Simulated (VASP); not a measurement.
# Si4Cl in VASP: a series of runs

The runs below take Si4Cl through single point, relaxation of cell and atoms, with PBE.

Everything below comes from runs of VASP 6.6.1. Logs are shortened: lines on timing, memory, paths and dates and some standing lists are left out, and cuts for length are marked.

## (1) The cell of the first run

The typed cell holds 5 atoms: a = 5.046 Å, b = 5.046 Å, c = 5.046 Å, α = 109.47°, β = 109.47°, γ = 109.47°.

The cell was generated, and may not be a known phase.

## (2) Single point, PBE

The input, INCAR:

```
SYSTEM = Si4Cl
  ALGO = Normal
  EDIFF = 1E-6
  ENCUT = 500
  GGA = PE
  GGA_COMPAT = .FALSE.
  ISIF = 2
  ISMEAR = 0
  LASPH = .TRUE.
  LCHARG = .FALSE.
  LREAL = .FALSE.
  LWAVE = .FALSE.
  NBANDS = 20
  NELM = 120
  PREC = Accurate
  SIGMA = 0.1
```

The input, KPOINTS:

```
k-points
0
G
  4 4 4
  0 0 0
```

The input, POSCAR:

```
Si4Cl
1.0
   -2.9132737557      2.9132737557      2.9132737557
    2.9132737557     -2.9132737557      2.9132737557
    2.9132737557      2.9132737557     -2.9132737557
Si Cl
4 1
Direct
    0.0000000000      0.4999318208      0.0000000000
    0.5000681792      0.5000681792      0.5000681792
    0.0000000000      0.0000000000      0.4999318208
    0.4999318208      0.0000000000      0.0000000000
    0.0000000000      0.0000000000      0.0000000000
```

Potentials or basis: VASP PAW PBE potentials, release 64 (Si, Cl).

Launch:

```console
cat potpaw_PBE.64/Si/POTCAR potpaw_PBE.64/Cl/POTCAR > POTCAR
mpirun -np 1 vasp_std > vasp.out
```

OUTCAR:

```text
SYSTEM = Si4Cl
   EDIFF = 1E-6
   ENCUT = 500
   GGA = PE
   ISIF = 2
   ISMEAR = 0
   LASPH = .TRUE.
   LREAL = .FALSE.
   NELM = 120
   PREC = Accurate

 ion  position               nearest neighbor table
   1  0.000  0.500  0.000-   5 2.52   5 2.52   4 2.91   2 2.91   2 2.91   3 2.91   3 2.91   4 2.91

   2  0.500  0.500  0.500-   5 2.52   5 2.52   4 2.91   1 2.91   4 2.91   1 2.91   3 2.91   3 2.91

   3  0.000  0.000  0.500-   5 2.52   5 2.52   4 2.91   2 2.91   2 2.91   1 2.91   1 2.91   4 2.91

   4  0.500  0.000  0.000-   5 2.52   5 2.52   1 2.91   2 2.91   2 2.91   3 2.91   3 2.91   1 2.91

   5  0.000  0.000  0.000-   1 2.52   2 2.52   3 2.52   4 2.52   2 2.52   3 2.52   1 2.52   4 2.52

  LATTYP: Found a body centered cubic cell.
 ALAT       =     5.8265475114

  Lattice vectors:

 A1 = (  -2.9132737557,   2.9132737557,   2.9132737557)
 A2 = (   2.9132737557,  -2.9132737557,   2.9132737557)
 A3 = (   2.9132737557,   2.9132737557,  -2.9132737557)

Analysis of symmetry for initial positions (statically):
=====================================================================
 Subroutine PRICEL returns:
 Original cell was already a primitive cell.

 Routine SETGRP: Setting up the symmetry group for a
 body centered cubic supercell.

 Subroutine GETGRP returns: Found 24 space group operations
 (whereof 24 operations were pure point group operations)
 out of a pool of 48 trial point group operations.

The static configuration has the point symmetry T_d .

Analysis of symmetry for dynamics (positions and initial velocities):
=====================================================================
 Subroutine PRICEL returns:
 Original cell was already a primitive cell.

 Routine SETGRP: Setting up the symmetry group for a
 body centered cubic supercell.

 Subroutine GETGRP returns: Found 24 space group operations
 (whereof 24 operations were pure point group operations)
 out of a pool of 48 trial point group operations.

The dynamic configuration has the point symmetry T_d .

 Subroutine INISYM returns: Found 24 space group operations
 (whereof 24 operations are pure point group operations),
 and found     1 'primitive' translations

----------------------------------------------------------------------------------------

                                     Primitive cell

  volume of cell :      98.9017

  direct lattice vectors                    reciprocal lattice vectors
    -2.913273756  2.913273756  2.913273756     0.000000000  0.171628224  0.171628224
     2.913273756 -2.913273756  2.913273756     0.171628224  0.000000000  0.171628224
     2.913273756  2.913273756 -2.913273756     0.171628224  0.171628224  0.000000000

  length of vectors
     5.045938161  5.045938161  5.045938161     0.242718962  0.242718962  0.242718962

  position of ions in fractional coordinates (direct lattice)
     0.000000000  0.499931821  0.000000000
     0.500068179  0.500068179  0.500068179
     0.000000000  0.000000000  0.499931821
     0.499931821  0.000000000  0.000000000
     0.000000000  0.000000000  0.000000000

  ion indices of the primitive-cell ions
   primitive index   ion index
                 1           1
                 2           2
                 3           3
                 4           4
                 5           5

----------------------------------------------------------------------------------------

 KPOINTS: k-points

Automatic generation of k-mesh.
 Grid dimensions read from file:
 generate k-points for:    4    4    4

 Generating k-lattice:

  Cartesian coordinates                     Fractional coordinates (reciprocal lattice)
     0.000000000  0.042907056  0.042907056     0.250000000  0.000000000  0.000000000
     0.042907056  0.000000000  0.042907056     0.000000000  0.250000000  0.000000000
     0.042907056  0.042907056  0.000000000     0.000000000  0.000000000  0.250000000

  Length of vectors
     0.060679740  0.060679740  0.060679740

  Shift w.r.t. Gamma in fractional coordinates (k-lattice)
     0.000000000  0.000000000  0.000000000

 Subroutine IBZKPT returns following result:
 ===========================================

 Found      8 irreducible k-points:

 Following reciprocal coordinates:
            Coordinates               Weight
  0.000000  0.000000  0.000000      1.000000
  0.250000  0.000000  0.000000     12.000000
  0.500000  0.000000  0.000000      6.000000
  0.250000  0.250000  0.000000     24.000000
  0.250000  0.250000  0.250000      2.000000
 -0.250000  0.250000  0.250000      6.000000
  0.500000  0.500000  0.250000     12.000000
  0.500000  0.500000  0.500000      1.000000
   k-points           NKPTS =      8   k-points in BZ     NKDIM =      8   number of bands    NBANDS=     20
   number of dos      NEDOS =    301   number of ions     NIONS =      5
   total plane-waves  NPLWV =  64000
   dimension x,y,z NGX =    40 NGY =   40 NGZ =   40
   dimension x,y,z NGXF=    80 NGYF=   80 NGZF=   80
   ions per type =               4   1
   NGX,Y,Z   is equivalent  to a cutoff of  13.18, 13.18, 13.18 a.u.
   NGXF,Y,Z  is equivalent  to a cutoff of  26.36, 26.36, 26.36 a.u.
 SYSTEM =  Si4Cl
   PREC   = accura    normal or accurate (medium, high low for compatibility)
   ISTART =      0    job   : 0-new  1-cont  2-samecut
   ICHARG =      2    charge: 1-file 2-atom 10-const
   ISPIN  =      1    spin polarized calculation?
   LNONCOLLINEAR =      F non collinear calculations
   LSORBIT =      F    spin-orbit coupling
   LASPH  =      T    aspherical Exc in radial PAW
   ENCUT  =  500.0 eV  36.75 Ry    6.06 a.u.   9.20  9.20  9.20*2*pi/ulx,y,z
   NELM   =    120;   NELMIN=  2; NELMDL= -5     # of ELM steps
   EDIFF  = 0.1E-05   stopping-criterion for ELM
   LREAL  =      F    real-space projection
   EDIFFG = 0.1E-04   stopping-criterion for IOM
   NSW    =      0    number of steps for IOM
   IBRION =     -1    ionic relax: 0-MD 1-quasi-New 2-CG
   NFREE  =      0    steps in history (QN), initial steepest desc. (CG)
   ISIF   =      2    stress and relaxation
   ISYM   =      2    0-nonsym 1-usesym 2-fastsym
   POTIM  = 0.5000    time-step for ionic-motion
   TEBEG  =    0.0;   TEEND  =   0.0 temperature during run
   PSTRESS=    0.0 pullay stress
   NELECT =      23.0000    total number of electrons
   NUPDOWN=      -1.0000    fix difference up-down
   EMIN   =  10.00;   EMAX   =-10.00  energy-range for DOS
   EFERMI =   0.00;   METHOD = LEGACY
   ISMEAR =     0;   SIGMA  =   0.10  broadening in eV -4-tet -1-fermi 0-gaus
   EFERMI_NEDOS =   21; number of points for ismear=-14 and -15
   IALGO  =     38    algorithm
   IMIX   =      4    mixing-type and parameters
     AMIX     =   0.40;   BMIX     =  1.00
     AMIX_MAG =   1.60;   BMIX_MAG =  1.00
  volume/ion in A,a.u.               =      19.78       133.48
  Fermi-wavevector in a.u.,A,eV,Ry     =   1.006737  1.902458 13.789776  1.013520
  Thomas-Fermi vector in A             =   2.139498
   LORBIT       =      0    0 simple, 1 ext, 2 COOP (PROOUT), +10 PAW based schemes
   GGA     = PE    functional components
   LHFCALC =     F    Hartree Fock is set to
   AEXX    =    0.0000 exact exchange contribution
   IVDW    =     0    specifies the selected vdW correction
   LEPSILON=     F    determine dielectric tensor
   LRPA    =     F    only Hartree local field effects (RPA)
 non-spin polarized calculation
 Gauss-broadening in eV      SIGMA  =   0.10
  energy-cutoff  :      500.00
  volume of cell :       98.90
 maximum number of plane-waves:      2528
 NGX is ok and might be reduce to    40

 number of electron      22.9999996 magnetization

 Free energy of the ion-electron system (eV)
  ---------------------------------------------------
  ext. energy  EPLUGINS =         0.00000000
  ---------------------------------------------------
  free energy    TOTEN  =       -17.95703329 eV

  energy without entropy =      -17.92570477  energy(sigma->0) =      -17.94136903

 E-fermi :   6.2881     XC(G=0):  -9.7740

 val. band max:        6.2749840697   @ k =  -0.2500   0.2500   0.2500
 cond. band min:       6.3912439437   @ k =   0.5000   0.0000   0.0000
 fundamental gap:      0.1162598740
 Fermi energy:         6.2881440460

 k-point     1 :       0.0000    0.0000    0.0000
  band No.  band energies     occupation
      1     -12.7500      2.00000
      2      -2.9032      2.00000
      3      -2.1251      2.00000
      4      -2.1251      2.00000
      5      -2.1251      2.00000
      6       0.8726      2.00000
[... 12 lines left out ...]
     19      12.4074      0.00000
     20      12.4074      0.00000

 k-point     2 :       0.2500    0.0000    0.0000
  band No.  band energies     occupation
      1     -12.6967      2.00000
      2      -3.7936      2.00000
      3      -2.6005      2.00000
      4      -2.1042      2.00000
      5      -1.4409      2.00000
      6       0.3510      2.00000
[... 12 lines left out ...]
     19      10.9821      0.00000
     20      12.4640      0.00000

 k-point     3 :       0.5000    0.0000    0.0000
  band No.  band energies     occupation
      1     -12.6418      2.00000
      2      -4.2716      2.00000
      3      -2.9327      2.00000
      4      -2.0848      2.00000
      5      -1.3666      2.00000
      6      -0.0074      2.00000
[... 12 lines left out ...]
     19      11.9569      0.00000
     20      12.3868      0.00000

 k-point     4 :       0.2500    0.2500    0.0000
  band No.  band energies     occupation
      1     -12.6420      2.00000
      2      -4.0530      2.00000
      3      -3.2975      2.00000
      4      -2.4293      2.00000
      5      -0.8729      2.00000
      6       1.0147      2.00000
[... 12 lines left out ...]
     19      11.0656      0.00000
     20      11.7817      0.00000

 k-point     5 :       0.2500    0.2500    0.2500
  band No.  band energies     occupation
      1     -12.6351      2.00000
      2      -3.4629      2.00000
      3      -3.4629      2.00000
      4      -3.4629      2.00000
      5       0.2901      2.00000
      6       1.1970      2.00000
[... 12 lines left out ...]
     19       8.5896      0.00000
     20      10.2902      0.00000

 k-point     6 :      -0.2500    0.2500    0.2500
  band No.  band energies     occupation
      1     -12.6493      2.00000
      2      -3.8297      2.00000
      3      -3.1137      2.00000
      4      -3.1137      2.00000
      5       0.1216      2.00000
      6       1.4920      2.00000
[... 12 lines left out ...]
     19      11.4518      0.00000
     20      11.4518      0.00000

 k-point     7 :       0.5000    0.5000    0.2500
  band No.  band energies     occupation
      1     -12.6006      2.00000
      2      -4.0661      2.00000
      3      -3.4648      2.00000
      4      -3.2939      2.00000
      5       0.6300      2.00000
      6       1.3453      2.00000
[... 12 lines left out ...]
     19      12.1791      0.00000
     20      12.2562      0.00000

 k-point     8 :       0.5000    0.5000    0.5000
  band No.  band energies     occupation
      1     -12.5585      2.00000
      2      -3.8250      2.00000
      3      -3.8250      2.00000
      4      -3.8250      2.00000
      5       1.5382      2.00000
      6       1.5382      2.00000
[... 12 lines left out ...]
     19      12.9453      0.00000
     20      12.9454      0.00000

------------------------ aborting loop because EDIFF is reached ----------------------------------------

  FORCE on cell =-STRESS in cart. coord.  units (eV):
  Direction    XX          YY          ZZ          XY          YZ          ZX
  --------------------------------------------------------------------------------------
  -------------------------------------------------------------------------------------
  Total        0.1559800      0.1559800      0.1559800     -0.0000000     -0.0000000     -0.0000000
  in kB        2.5268279      2.5268279      2.5268279     -0.0000000     -0.0000000     -0.0000000
  external PRESSURE =       2.5268279 kB  Pullay stress =       0.0000000 kB

 VOLUME and BASIS-vectors are now :
 -----------------------------------------------------------------------------
  energy-cutoff  :      500.00
  volume of cell :       98.90
      direct lattice vectors                 reciprocal lattice vectors
    -2.913273756  2.913273756  2.913273756     0.000000000  0.171628224  0.171628224
     2.913273756 -2.913273756  2.913273756     0.171628224  0.000000000  0.171628224
     2.913273756  2.913273756 -2.913273756     0.171628224  0.171628224  0.000000000

 POSITION                                       TOTAL-FORCE (eV/Angst)
 -----------------------------------------------------------------------------------
      1.45644     -1.45644      1.45644         0.000812     -0.000812      0.000812
      1.45684      1.45684      1.45684        -0.000812     -0.000812     -0.000812
      1.45644      1.45644     -1.45644         0.000812      0.000812     -0.000812
     -1.45644      1.45644      1.45644        -0.000812      0.000812      0.000812
      0.00000      0.00000      0.00000         0.000000     -0.000000      0.000000
 -----------------------------------------------------------------------------------
    total drift:                               -0.000000     -0.000000     -0.000000

  FREE ENERGIE OF THE ION-ELECTRON SYSTEM (eV)
  ---------------------------------------------------
  free  energy   TOTEN  =       -17.9570332875 eV

  energy  without entropy=      -17.9257047724  energy(sigma->0) =      -17.94136903
```

Wall time 38 s (1 thread of Intel Xeon (Emerald Rapids), shared host); peak memory 0.23 GiB.

Results:

```
Free energy            : -17.9570 eV
Pressure               : 0.3 GPa
Band gap on the k mesh : zero (an odd number of electrons rules out a gap without spin polarisation)
```

Caveat: the k points lie up to 0.38 Å⁻¹ apart, too coarse for converged energies and pressures of a metal; an odd number of electrons without spin polarisation forces a metal; a magnetic or distorted state may lie lower.

## (3) Single point, PBE

The input, INCAR:

```
PREC = Accurate ; ENCUT = 500
EDIFF = 1E-6 ; ISMEAR = 0
SIGMA = 0.1 ; LREAL = F
LASPH = T ; NELM = 120
ALGO = Normal ; ISIF = 2
LWAVE = F ; LCHARG = T
GGA = PE ; LELF = T
LVHAR = T ; NBANDS = 20
GGA_COMPAT = F
```

The input, KPOINTS:

```
Automatic mesh
0
Gamma
  10 10 10
```

The input, POSCAR:

```
Si4Cl
1.0
   -2.9132737557      2.9132737557      2.9132737557
    2.9132737557     -2.9132737557      2.9132737557
    2.9132737557      2.9132737557     -2.9132737557
Si Cl
4 1
Direct
    0.0000000000      0.5000000000      0.0000000000
    0.5000000000      0.5000000000      0.5000000000
    0.0000000000      0.0000000000      0.5000000000
    0.5000000000      0.0000000000      0.0000000000
    0.0000000000      0.0000000000      0.0000000000
```

Potentials or basis: VASP PAW PBE potentials, release 64 (Si, Cl).

Launch:

```console
cat potpaw_PBE.64/Si/POTCAR potpaw_PBE.64/Cl/POTCAR > POTCAR
mpirun -np 1 vasp_std > vasp.out
```

Wall time 53 s (1 thread of Intel Xeon 8481C, shared host); peak memory 0.26 GiB.

It converged, with:

| Quantity | Value |
| --- | --- |
| Free energy | -17.9371 eV |
| Pressure | 0.1 GPa |
| Band gap on the k mesh | zero (an odd number of electrons rules out a gap without spin polarisation) |

Levels at points of the mesh, in eV from the Fermi level:
| k point | band 10 | band 11 | band 12 | band 13 | band 14 | band 15 |
| --- | --- | --- | --- | --- | --- | --- |
| (0.00, 0.00, 0.00) | -2.20 | -2.20 | 1.81 | 1.81 | 1.81 | 1.83 |
| (0.50, 0.00, 0.00) | -1.85 | -0.64 | 0.15 | 0.40 | 0.60 | 1.73 |
| (0.50, 0.50, 0.50) | -1.59 | -1.10 | -1.10 | -1.10 | -0.98 | 5.24 |

Caveat: an odd number of electrons without spin polarisation forces a metal; a magnetic or distorted state may lie lower.

(Continued in part 2 of 2.)

The gap in the log of VASP goes by the Fermi energy; the results here count the filled bands.